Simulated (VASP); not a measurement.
# W (P6_3/mmc) in VASP: relaxation of cell and atoms with PBE

Aim: the relaxation of cell and atoms of W with PBE.

Program: VASP 6.6.1. These are calculated values, not measurements. Logs are shortened: lines on timing, memory, paths and dates and some standing lists are left out, and cuts for length are marked.

## (1) The cell of the first run

Symmetry: P6_3/mmc, No. 194, hexagonal system. Conventional cell: a = 2.605 Å, b = 2.605 Å, c = 4.489 Å, α = 90.00°, β = 90.00°, γ = 120.00°. Within 3.4 Å of W (site symmetry -6m2) lie 12 W at 2.61 to 2.70 Å.

This isn't the form of W at room conditions, which is bcc.

## (2) Relaxation of cell and atoms, PBE, target pressure 97 GPa, at which the enthalpy is minimised

INCAR

```
SYSTEM = W
ALGO = Normal
EDIFF = 1E-6
EDIFFG = -0.005
ENCUT = 600
GGA = PE
IBRION = 2
ISIF = 3
ISMEAR = -1
LASPH = .True.
LCHARG = .False.
LREAL = .False.
LWAVE = .False.
NELM = 80
NSW = 32
PREC = Accurate
PSTRESS = 970.0
SIGMA = 0.08
```

KPOINTS

```
k-points
0
Gamma
  17 17 9
  0 0 0
```

POSCAR

```
W
1.0
    2.6050486707      0.0000000000      0.0000000000
   -1.3025243353      2.2560383269      0.0000000000
    0.0000000000      0.0000000000      4.4893626185
W
2
Direct
    0.3333333333      0.6666666667      0.2500000000
    0.6666666667      0.3333333333      0.7500000000
```

Potentials or basis: VASP PAW PBE potentials, release 64 (W_sv).

Started as:

```sh
> cat potpaw_PBE.64/W_sv/POTCAR > POTCAR
> mpirun -np 1 vasp_std > vasp.out
```

OUTCAR:

```text
SYSTEM = W
   EDIFF = 1E-6
   EDIFFG = -0.005
   ENCUT = 600
   GGA = PE
   IBRION = 2
   ISIF = 3
   ISMEAR = -1
   LASPH = .True.
   LREAL = .False.
   NELM = 80
   NSW = 32
   PREC = Accurate
   PSTRESS = 970.0

 ion  position               nearest neighbor table
   1  0.333  0.667  0.250-   2 2.70   2 2.70   2 2.70   2 2.70   2 2.70   2 2.70
   2  0.667  0.333  0.750-   1 2.70   1 2.70   1 2.70   1 2.70   1 2.70   1 2.70

  LATTYP: Found a hexagonal cell.
 ALAT       =     2.6050486707
 C/A-ratio  =     1.7233315711

  Lattice vectors:

 A1 = (   2.6050486707,   0.0000000000,   0.0000000000)
 A2 = (  -1.3025243353,   2.2560383269,   0.0000000000)
 A3 = (   0.0000000000,   0.0000000000,   4.4893626185)

Analysis of symmetry for initial positions (statically):
=====================================================================
 Subroutine PRICEL returns:
 Original cell was already a primitive cell.

 Routine SETGRP: Setting up the symmetry group for a
 hexagonal supercell.

 Subroutine GETGRP returns: Found 24 space group operations
 (whereof 12 operations were pure point group operations)
 out of a pool of 24 trial point group operations.

The static configuration has the point symmetry D_3d.
 The point group associated with its full space group is D_6h.

Analysis of symmetry for dynamics (positions and initial velocities):
=====================================================================
 Subroutine PRICEL returns:
 Original cell was already a primitive cell.

 Routine SETGRP: Setting up the symmetry group for a
 hexagonal supercell.

 Subroutine GETGRP returns: Found 24 space group operations
 (whereof 12 operations were pure point group operations)
 out of a pool of 24 trial point group operations.

The dynamic configuration has the point symmetry D_3d.
 The point group associated with its full space group is D_6h.

 Subroutine INISYM returns: Found 24 space group operations
 (whereof 12 operations are pure point group operations),
 and found     1 'primitive' translations

----------------------------------------------------------------------------------------

                                     Primitive cell

  volume of cell :      26.3844

  direct lattice vectors                    reciprocal lattice vectors
     2.605048671  0.000000000  0.000000000     0.383869987  0.221627440  0.000000000
    -1.302524335  2.256038327  0.000000000     0.000000000  0.443254881  0.000000000
     0.000000000  0.000000000  4.489362619     0.000000000  0.000000000  0.222748770

  length of vectors
     2.605048671  2.605048671  4.489362619     0.443254881  0.443254881  0.222748770

  position of ions in fractional coordinates (direct lattice)
     0.333333333  0.666666667  0.250000000
     0.666666667  0.333333333  0.750000000

  ion indices of the primitive-cell ions
   primitive index   ion index
                 1           1
                 2           2

----------------------------------------------------------------------------------------

 KPOINTS: k-points

Automatic generation of k-mesh.
 Grid dimensions read from file:
 generate k-points for:   17   17    9

 Generating k-lattice:

  Cartesian coordinates                     Fractional coordinates (reciprocal lattice)
     0.022580587  0.013036908  0.000000000     0.058823529  0.000000000  0.000000000
     0.000000000  0.026073817  0.000000000     0.000000000  0.058823529  0.000000000
     0.000000000  0.000000000  0.024749863     0.000000000  0.000000000  0.111111111

  Length of vectors
     0.026073817  0.026073817  0.024749863

  Shift w.r.t. Gamma in fractional coordinates (k-lattice)
     0.000000000  0.000000000  0.000000000

 Subroutine IBZKPT returns following result:
 ===========================================

 Found    165 irreducible k-points:

 Following reciprocal coordinates:
            Coordinates               Weight
  0.000000  0.000000  0.000000      1.000000
  0.058824 -0.000000  0.000000      6.000000
  0.117647 -0.000000  0.000000      6.000000
  0.176471 -0.000000  0.000000      6.000000
  0.235294 -0.000000  0.000000      6.000000
  0.294118 -0.000000  0.000000      6.000000
[... 16 lines left out ...]
  0.411765  0.117647  0.000000     12.000000
  0.176471  0.176471  0.000000      6.000000
 [... further k-points ...]
   k-points           NKPTS =    165   k-points in BZ     NKDIM =    165   number of bands    NBANDS=     18
   number of dos      NEDOS =    301   number of ions     NIONS =      2
   total plane-waves  NPLWV =  20736
   dimension x,y,z NGX =    24 NGY =   24 NGZ =   36
   dimension x,y,z NGXF=    48 NGYF=   48 NGZF=   72
   ions per type =               2
   NGX,Y,Z   is equivalent  to a cutoff of  15.32, 15.32, 13.33 a.u.
   NGXF,Y,Z  is equivalent  to a cutoff of  30.63, 30.63, 26.66 a.u.
 SYSTEM =  W
   PREC   = accura    normal or accurate (medium, high low for compatibility)
   ISTART =      0    job   : 0-new  1-cont  2-samecut
   ICHARG =      2    charge: 1-file 2-atom 10-const
   ISPIN  =      1    spin polarized calculation?
   LNONCOLLINEAR =      F non collinear calculations
   LSORBIT =      F    spin-orbit coupling
   LASPH  =      T    aspherical Exc in radial PAW
   ENCUT  =  600.0 eV  44.10 Ry    6.64 a.u.   5.20  5.20  8.97*2*pi/ulx,y,z
   NELM   =     80;   NELMIN=  2; NELMDL= -5     # of ELM steps
   EDIFF  = 0.1E-05   stopping-criterion for ELM
   LREAL  =      F    real-space projection
   EDIFFG = -.5E-02   stopping-criterion for IOM
   NSW    =     32    number of steps for IOM
   IBRION =      2    ionic relax: 0-MD 1-quasi-New 2-CG
   NFREE  =      1    steps in history (QN), initial steepest desc. (CG)
   ISIF   =      3    stress and relaxation
   ISYM   =      2    0-nonsym 1-usesym 2-fastsym
   POTIM  = 0.5000    time-step for ionic-motion
   TEBEG  =    0.0;   TEEND  =   0.0 temperature during run
   PSTRESS=  970.0 pullay stress
   NELECT =      28.0000    total number of electrons
   NUPDOWN=      -1.0000    fix difference up-down
   EMIN   =  10.00;   EMAX   =-10.00  energy-range for DOS
   EFERMI =   0.00;   METHOD = LEGACY
   ISMEAR =    -1;   SIGMA  =   0.08  broadening in eV -4-tet -1-fermi 0-gaus
   EFERMI_NEDOS =   21; number of points for ismear=-14 and -15
   IALGO  =     38    algorithm
   IMIX   =      4    mixing-type and parameters
     AMIX     =   0.40;   BMIX     =  1.00
     AMIX_MAG =   1.60;   BMIX_MAG =  1.00
  volume/ion in A,a.u.               =      13.19        89.03
  Fermi-wavevector in a.u.,A,eV,Ry     =   1.669854  3.155567 37.938655  2.788412
  Thomas-Fermi vector in A             =   2.755454
   LORBIT       =      0    0 simple, 1 ext, 2 COOP (PROOUT), +10 PAW based schemes
   GGA     = PE    functional components
   LHFCALC =     F    Hartree Fock is set to
   AEXX    =    0.0000 exact exchange contribution
   IVDW    =     0    specifies the selected vdW correction
   LEPSILON=     F    determine dielectric tensor
   LRPA    =     F    only Hartree local field effects (RPA)
 conjugate gradient relaxation of ions
 non-spin polarized calculation
  energy-cutoff  :      600.00
  volume of cell :       26.38
 maximum number of plane-waves:       894
 NGX is ok and might be reduce to    24

--------------------------------------- Ionic step        1  -------------------------------------------

 number of electron      28.0000001 magnetization

 Free energy of the ion-electron system (eV)
  ---------------------------------------------------
  ext. energy  EPLUGINS =         0.00000000
  ---------------------------------------------------
  free energy    TOTEN  =       -23.20731238 eV

  energy without entropy =      -23.16818902  energy(sigma->0) =      -23.18775070

------------------------ aborting loop because EDIFF is reached ----------------------------------------

  FORCE on cell =-STRESS in cart. coord.  units (eV):
  Direction    XX          YY          ZZ          XY          YZ          ZX
  --------------------------------------------------------------------------------------
  -------------------------------------------------------------------------------------
  Total       16.3771768     16.3771768     16.3361240      0.0000000     -0.0000000      0.0000000
  in kB      994.4950337    994.4950337    992.0021270      0.0000000     -0.0000000      0.0000000
  external PRESSURE =      23.6640648 kB  Pullay stress =     970.0000000 kB
[... 137 lines left out ...]
  enthalpy is  TOTEN    =        -7.2342329633 eV   P V=       16.0323606219

--------------------------------------- Ionic step        5  -------------------------------------------

 number of electron      28.0000001 magnetization

 Free energy of the ion-electron system (eV)
  ---------------------------------------------------
  ext. energy  EPLUGINS =         0.00000000
  ---------------------------------------------------
  free energy    TOTEN  =       -23.26722871 eV

  energy without entropy =      -23.22820097  energy(sigma->0) =      -23.24771484

 E-fermi :  13.8192     XC(G=0): -14.6720

 val. band max:       13.8160430838   @ k =   0.2941   0.0588   0.1111
 cond. band min:      13.8195882242   @ k =   0.4706   0.0588   0.1111
 fundamental gap:      0.0035451404
 Fermi energy:        13.8192033749

 k-point     1 :       0.0000    0.0000    0.0000
  band No.  band energies     occupation
      1     -59.6660      2.00000
      2     -59.4470      2.00000
      3     -25.0738      2.00000
      4     -23.0287      2.00000
      5     -23.0033      2.00000
      6     -23.0033      2.00000
[... 10 lines left out ...]
     17      15.9267      0.00000
     18      15.9267      0.00000
[... 466 lines left out ...]
      2     -59.3355      2.00000
      3     -24.5009      2.00000
      4     -24.2260      2.00000
      5     -24.2195      2.00000
      6     -23.4515      2.00000
[... 10 lines left out ...]
     17      17.6900      0.00000
     18      18.9456      0.00000

 [... further k-points ...]
[... 5 lines left out ...]
  --------------------------------------------------------------------------------------
  -------------------------------------------------------------------------------------
  Total       16.0396717     16.0396717     16.0327937      0.0000000     -0.0000000      0.0000000
  in kB      970.4039828    970.4039828    969.9878610      0.0000000     -0.0000000      0.0000000
  external PRESSURE =       0.2652755 kB  Pullay stress =     970.0000000 kB
[... 17 lines left out ...]
  FREE ENERGIE OF THE ION-ELECTRON SYSTEM (eV)
  ---------------------------------------------------
  free  energy   TOTEN  =       -23.2672287112 eV

  energy  without entropy=      -23.2282009724  energy(sigma->0) =      -23.24771484

  enthalpy is  TOTEN    =        -7.2342343514 eV   P V=       16.0329943598

 reached required accuracy - stopping structural energy minimisation
```

Run time: 1.7 min. Hardware: 1 thread of Intel Xeon Platinum 8488C (Sapphire Rapids), shared host; peak memory 0.22 GiB.

What came out:

| Property | Result |
| --- | --- |
| Free energy | -23.2672 eV |
| Relaxed volume | 13.24 Å³/atom |
| Relaxed cell | a = 2.608 Å, b = 2.608 Å, c = 4.496 Å, α = 90.00°, β = 90.00°, γ = 120.00° |
| Space group after relaxing (to 0.1 Å) | P6_3/mmc (No. 194) |
| Energy change on relaxing (the run minimises the enthalpy) | -30.0 meV/atom |
| Ionic steps | 5 |
| Pressure after relaxing | 97.0 GPa |
| Band gap on the k mesh | zero (bands 14 and 15 overlap by 2.26 eV) |

The path:
| step | energy change (eV) | largest force (eV/Å) | pressure (GPa) | volume (Å³) |
| --- | --- | --- | --- | --- |
| 1 | 0.0000 | 0.0000 | 99.37 | 26.38 |
| 2 | -0.4244 | 0.0000 | 82.10 | 27.14 |
| 3 | -0.0605 | 0.0000 | 96.98 | 26.48 |
| 4 | -0.0593 | 0.0000 | 97.02 | 26.48 |
| 5 | -0.0599 | 0.0000 | 97.03 | 26.48 |

Final structure:
```
W
1.0
     2.60805    0.00000    0.00000
    -1.30402    2.25864    0.00000
     0.00000    0.00000    4.49564
W
2
Direct
  0.33333 0.66667 0.25000
  0.66667 0.33333 0.75000
```

Caveat: the cell is relaxed towards a set pressure, so the run minimises the enthalpy, not the energy; spin-orbit coupling is left out, which moves the levels of the heavy elements.
